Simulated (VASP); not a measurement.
# AgI (P6_3mc) in VASP: single point with PBE

Aim: the single point of AgI with PBE.

Program: VASP 6.6.1. These are calculated values, not measurements. Logs are shortened: lines on timing, memory, paths and dates and some standing lists are left out, and cuts for length are marked.

## (1) The cell of the first run

It takes space group P6_3mc (No. 186, hexagonal). The conventional cell has a = 4.590 Å, b = 4.590 Å, c = 7.520 Å, α = 90.00°, β = 90.00°, γ = 120.00°. Within 3.7 Å of Ag (site symmetry 3m) lie 4 I at 2.78 to 2.82 Å. I (site symmetry 3m) has 4 Ag at 2.78 to 2.82 Å within 3.7 Å.

## (2) Single point, PBE

INCAR

```
PREC = Accurate
ENCUT = 500
EDIFF = 1E-6
ISMEAR = 0
SIGMA = 0.01
LREAL = F
LASPH = T
NELM = 120
ALGO = Normal
ISIF = 2
LWAVE = F
LCHARG = F
GGA = PE
NBANDS = 26
GGA_COMPAT = F
```

KPOINTS

```
Automatic mesh
0
Gamma
  5 5 3
```

POSCAR

```
AgI
1.0
    4.5900000000      0.0000000000      0.0000000000
   -2.2950000000      3.9750566000      0.0000000000
    0.0000000000      0.0000000000      7.5200000000
Ag I
2 2
Direct
    0.6666666667      0.3333333333      0.6300000000
    0.3333333333      0.6666666667      0.1300000000
    0.6666666667      0.3333333333      0.0000000000
    0.3333333333      0.6666666667      0.5000000000
```

Potentials or basis: VASP PAW PBE potentials, release 64 (Ag, I).

Command:

```bash
$ cat potpaw_PBE.64/Ag/POTCAR potpaw_PBE.64/I/POTCAR > POTCAR
$ mpirun -np 1 vasp_std > vasp.out
```

OUTCAR:

```text
PREC = Accurate
   ENCUT = 500
   EDIFF = 1E-6
   ISMEAR = 0
   LREAL = F
   LASPH = T
   NELM = 120
   ISIF = 2
   GGA = PE

 ion  position               nearest neighbor table
   1  0.667  0.333  0.630-   3 2.78   4 2.82   4 2.82   4 2.82
   2  0.333  0.667  0.130-   4 2.78   3 2.82   3 2.82   3 2.82
   3  0.667  0.333  0.000-   1 2.78   2 2.82   2 2.82   2 2.82
   4  0.333  0.667  0.500-   2 2.78   1 2.82   1 2.82   1 2.82

  LATTYP: Found a hexagonal cell.
 ALAT       =     4.5900000000
 C/A-ratio  =     1.6383442266

  Lattice vectors:

 A1 = (   4.5900000000,   0.0000000000,   0.0000000000)
 A2 = (  -2.2950000000,   3.9750566000,   0.0000000000)
 A3 = (   0.0000000000,   0.0000000000,   7.5200000000)

Analysis of symmetry for initial positions (statically):
=====================================================================
 Subroutine PRICEL returns:
 Original cell was already a primitive cell.

 Routine SETGRP: Setting up the symmetry group for a
 hexagonal supercell.

 Subroutine GETGRP returns: Found 12 space group operations
 (whereof  6 operations were pure point group operations)
 out of a pool of 24 trial point group operations.

The static configuration has the point symmetry C_3v.
 The point group associated with its full space group is C_6v.

Analysis of symmetry for dynamics (positions and initial velocities):
=====================================================================
 Subroutine PRICEL returns:
 Original cell was already a primitive cell.

 Routine SETGRP: Setting up the symmetry group for a
 hexagonal supercell.

 Subroutine GETGRP returns: Found 12 space group operations
 (whereof  6 operations were pure point group operations)
 out of a pool of 24 trial point group operations.

The dynamic configuration has the point symmetry C_3v.
 The point group associated with its full space group is C_6v.

 Subroutine INISYM returns: Found 12 space group operations
 (whereof  6 operations are pure point group operations),
 and found     1 'primitive' translations

----------------------------------------------------------------------------------------

                                     Primitive cell

  volume of cell :     137.2062

  direct lattice vectors                    reciprocal lattice vectors
     4.590000000  0.000000000  0.000000000     0.217864924  0.125784372  0.000000000
    -2.295000000  3.975056600  0.000000000     0.000000000  0.251568745  0.000000000
     0.000000000  0.000000000  7.520000000     0.000000000  0.000000000  0.132978723

  length of vectors
     4.590000000  4.589999997  7.520000000     0.251568745  0.251568745  0.132978723

  position of ions in fractional coordinates (direct lattice)
     0.666666667  0.333333333  0.630000000
     0.333333333  0.666666667  0.130000000
     0.666666667  0.333333333  0.000000000
     0.333333333  0.666666667  0.500000000

  ion indices of the primitive-cell ions
   primitive index   ion index
                 1           1
                 2           2
                 3           3
                 4           4

----------------------------------------------------------------------------------------

 KPOINTS: Automatic mesh

Automatic generation of k-mesh.
 Grid dimensions read from file:
 generate k-points for:    5    5    3

 Generating k-lattice:

  Cartesian coordinates                     Fractional coordinates (reciprocal lattice)
     0.043572985  0.025156874  0.000000000     0.200000000  0.000000000  0.000000000
     0.000000000  0.050313749  0.000000000     0.000000000  0.200000000  0.000000000
     0.000000000  0.000000000  0.044326241     0.000000000  0.000000000  0.333333333

  Length of vectors
     0.050313749  0.050313749  0.044326241

  Shift w.r.t. Gamma in fractional coordinates (k-lattice)
     0.000000000  0.000000000  0.000000000

 Subroutine IBZKPT returns following result:
 ===========================================

 Found     10 irreducible k-points:

 Following reciprocal coordinates:
            Coordinates               Weight
  0.000000  0.000000  0.000000      1.000000
  0.200000 -0.000000  0.000000      6.000000
  0.400000 -0.000000  0.000000      6.000000
  0.200000  0.200000  0.000000      6.000000
  0.400000  0.200000  0.000000      6.000000
  0.000000  0.000000  0.333333      2.000000
  0.200000 -0.000000  0.333333     12.000000
  0.400000 -0.000000  0.333333     12.000000
  0.200000  0.200000  0.333333     12.000000
  0.400000  0.200000  0.333333     12.000000
   k-points           NKPTS =     10   k-points in BZ     NKDIM =     10   number of bands    NBANDS=     26
   number of dos      NEDOS =    301   number of ions     NIONS =      4
   total plane-waves  NPLWV =  72576
   dimension x,y,z NGX =    36 NGY =   36 NGZ =   56
   dimension x,y,z NGXF=    72 NGYF=   72 NGZF=  112
   ions per type =               2   2
   NGX,Y,Z   is equivalent  to a cutoff of  13.04, 13.04, 12.38 a.u.
   NGXF,Y,Z  is equivalent  to a cutoff of  26.08, 26.08, 24.76 a.u.
 SYSTEM =  unknown system
   PREC   = accura    normal or accurate (medium, high low for compatibility)
   ISTART =      0    job   : 0-new  1-cont  2-samecut
   ICHARG =      2    charge: 1-file 2-atom 10-const
   ISPIN  =      1    spin polarized calculation?
   LNONCOLLINEAR =      F non collinear calculations
   LSORBIT =      F    spin-orbit coupling
   LASPH  =      T    aspherical Exc in radial PAW
   ENCUT  =  500.0 eV  36.75 Ry    6.06 a.u.   8.37  8.37 13.71*2*pi/ulx,y,z
   NELM   =    120;   NELMIN=  2; NELMDL= -5     # of ELM steps
   EDIFF  = 0.1E-05   stopping-criterion for ELM
   LREAL  =      F    real-space projection
   EDIFFG = 0.1E-04   stopping-criterion for IOM
   NSW    =      0    number of steps for IOM
   IBRION =     -1    ionic relax: 0-MD 1-quasi-New 2-CG
   NFREE  =      0    steps in history (QN), initial steepest desc. (CG)
   ISIF   =      2    stress and relaxation
   ISYM   =      2    0-nonsym 1-usesym 2-fastsym
   POTIM  = 0.5000    time-step for ionic-motion
   TEBEG  =    0.0;   TEEND  =   0.0 temperature during run
   PSTRESS=    0.0 pullay stress
   NELECT =      36.0000    total number of electrons
   NUPDOWN=      -1.0000    fix difference up-down
   EMIN   =  10.00;   EMAX   =-10.00  energy-range for DOS
   EFERMI =   0.00;   METHOD = LEGACY
   ISMEAR =     0;   SIGMA  =   0.01  broadening in eV -4-tet -1-fermi 0-gaus
   EFERMI_NEDOS =   21; number of points for ismear=-14 and -15
   IALGO  =     38    algorithm
   IMIX   =      4    mixing-type and parameters
     AMIX     =   0.40;   BMIX     =  1.00
     AMIX_MAG =   1.60;   BMIX_MAG =  1.00
  volume/ion in A,a.u.               =      34.30       231.48
  Fermi-wavevector in a.u.,A,eV,Ry     =   1.048056  1.980538 14.944923  1.098421
  Thomas-Fermi vector in A             =   2.182962
   LORBIT       =      0    0 simple, 1 ext, 2 COOP (PROOUT), +10 PAW based schemes
   GGA     = PE    functional components
   LHFCALC =     F    Hartree Fock is set to
   AEXX    =    0.0000 exact exchange contribution
   IVDW    =     0    specifies the selected vdW correction
   LEPSILON=     F    determine dielectric tensor
   LRPA    =     F    only Hartree local field effects (RPA)
 non-spin polarized calculation
 Gauss-broadening in eV      SIGMA  =   0.01
  energy-cutoff  :      500.00
  volume of cell :      137.21
 maximum number of plane-waves:      3526
 NGX is ok and might be reduce to    36

 number of electron      36.0000011 magnetization

 Free energy of the ion-electron system (eV)
  ---------------------------------------------------
  ext. energy  EPLUGINS =         0.00000000
  ---------------------------------------------------
  free energy    TOTEN  =        -9.53117998 eV

  energy without entropy =       -9.53117998  energy(sigma->0) =       -9.53117998

 E-fermi :   3.2025     XC(G=0):  -8.4184

 val. band max:        3.1057371952   @ k =   0.0000   0.0000   0.0000
 cond. band min:       4.4837332691   @ k =   0.0000   0.0000   0.0000
 fundamental gap:      1.3779960739
 Fermi energy:         3.2024881227

 k-point     1 :       0.0000    0.0000    0.0000
  band No.  band energies     occupation
      1      -9.6816      2.00000
      2      -9.3876      2.00000
      3      -1.1263      2.00000
      4      -1.0550      2.00000
      5      -1.0503      2.00000
      6      -1.0503      2.00000
[... 18 lines left out ...]
     25       9.7914      0.00000
     26      10.4815      0.00000

 k-point     2 :       0.2000   -0.0000    0.0000
  band No.  band energies     occupation
      1      -9.5946      2.00000
      2      -9.3468      2.00000
      3      -1.1297      2.00000
      4      -1.0682      2.00000
      5      -0.9986      2.00000
      6      -0.9216      2.00000
[... 18 lines left out ...]
     25      10.0219      0.00000
     26      10.5313      0.00000

 k-point     3 :       0.4000   -0.0000    0.0000
  band No.  band energies     occupation
      1      -9.4295      2.00000
      2      -9.2971      2.00000
      3      -1.1881      2.00000
      4      -1.0526      2.00000
      5      -0.9276      2.00000
      6      -0.8007      2.00000
[... 18 lines left out ...]
     25      10.6359      0.00000
     26      11.6644      0.00000

 k-point     4 :       0.2000    0.2000    0.0000
  band No.  band energies     occupation
      1      -9.4658      2.00000
      2      -9.3030      2.00000
      3      -1.0873      2.00000
      4      -1.0550      2.00000
      5      -0.9804      2.00000
      6      -0.8207      2.00000
[... 18 lines left out ...]
     25      10.5015      0.00000
     26      10.8463      0.00000

 k-point     5 :       0.4000    0.2000    0.0000
  band No.  band energies     occupation
      1      -9.3602      2.00000
      2      -9.2991      2.00000
      3      -1.1021      2.00000
      4      -0.9223      2.00000
      5      -0.8808      2.00000
      6      -0.7748      2.00000
[... 18 lines left out ...]
     25      10.8815      0.00000
     26      11.4562      0.00000

 k-point     6 :       0.0000    0.0000    0.3333
  band No.  band energies     occupation
      1      -9.6108      2.00000
      2      -9.4638      2.00000
      3      -1.1802      2.00000
      4      -1.1784      2.00000
      5      -1.0180      2.00000
      6      -1.0180      2.00000
[... 18 lines left out ...]
     25       9.4383      0.00000
     26       9.4383      0.00000

 k-point     7 :       0.2000   -0.0000    0.3333
  band No.  band energies     occupation
      1      -9.5340      2.00000
      2      -9.4101      2.00000
      3      -1.2113      2.00000
      4      -1.1710      2.00000
      5      -0.9736      2.00000
      6      -0.9572      2.00000
[... 18 lines left out ...]
     25       9.8976      0.00000
     26      10.0975      0.00000

 k-point     8 :       0.4000   -0.0000    0.3333
  band No.  band energies     occupation
      1      -9.3955      2.00000
      2      -9.3293      2.00000
      3      -1.2686      2.00000
      4      -1.2168      2.00000
      5      -0.8639      2.00000
      6      -0.8135      2.00000
[... 18 lines left out ...]
     25      10.5690      0.00000
     26      11.1750      0.00000

 k-point     9 :       0.2000    0.2000    0.3333
  band No.  band energies     occupation
      1      -9.4247      2.00000
      2      -9.3433      2.00000
      3      -1.2037      2.00000
      4      -1.1597      2.00000
      5      -0.9228      2.00000
      6      -0.9062      2.00000
[... 18 lines left out ...]
     25      10.0478      0.00000
     26      10.7263      0.00000

 k-point    10 :       0.4000    0.2000    0.3333
  band No.  band energies     occupation
      1      -9.3434      2.00000
      2      -9.3128      2.00000
      3      -1.1626      2.00000
      4      -1.1181      2.00000
      5      -0.9379      2.00000
      6      -0.7864      2.00000
[... 18 lines left out ...]
     25      10.8543      0.00000
     26      11.1574      0.00000

------------------------ aborting loop because EDIFF is reached ----------------------------------------

  FORCE on cell =-STRESS in cart. coord.  units (eV):
  Direction    XX          YY          ZZ          XY          YZ          ZX
  --------------------------------------------------------------------------------------
  -------------------------------------------------------------------------------------
  Total        1.3589461      1.3589461      1.8640735      0.0000000      0.0000000      0.0000000
  in kB       15.8686131     15.8686131     21.7670602      0.0000000      0.0000000      0.0000000
  external PRESSURE =      17.8347621 kB  Pullay stress =       0.0000000 kB

 VOLUME and BASIS-vectors are now :
 -----------------------------------------------------------------------------
  energy-cutoff  :      500.00
  volume of cell :      137.21
      direct lattice vectors                 reciprocal lattice vectors
     4.590000000  0.000000000  0.000000000     0.217864924  0.125784372  0.000000000
    -2.295000000  3.975056600  0.000000000     0.000000000  0.251568745  0.000000000
     0.000000000  0.000000000  7.520000000     0.000000000  0.000000000  0.132978723

 POSITION                                       TOTAL-FORCE (eV/Angst)
 -----------------------------------------------------------------------------------
      2.29500      1.32502      4.73760         0.000000     -0.000000     -0.079268
     -0.00000      2.65004      0.97760        -0.000000      0.000000     -0.079268
      2.29500      1.32502      0.00000         0.000000      0.000000      0.079268
     -0.00000      2.65004      3.76000        -0.000000     -0.000000      0.079268
 -----------------------------------------------------------------------------------
    total drift:                               -0.000000      0.000000      0.000507

  FREE ENERGIE OF THE ION-ELECTRON SYSTEM (eV)
  ---------------------------------------------------
  free  energy   TOTEN  =        -9.5311799767 eV

  energy  without entropy=       -9.5311799767  energy(sigma->0) =       -9.53117998
```

Wall time 31 s (1 thread of AMD EPYC 7R43 (Zen 3), shared host); peak memory 0.22 GiB.

What came out:

* Free energy: -9.5312 eV
* Pressure: 1.8 GPa
* Largest force: 0.079 eV/Å
* Band gap on the k mesh: 1.38 eV

Forces in eV/Å, atoms in the order of the input:
```
Ag   0.000  0.000 -0.079
Ag   0.000  0.000 -0.079
I    0.000  0.000  0.079
I    0.000  0.000  0.079
```

Caveat: spin-orbit coupling is left out, which moves the levels of the heavy elements. As with any semilocal functional, this PBE gap is likely too small.
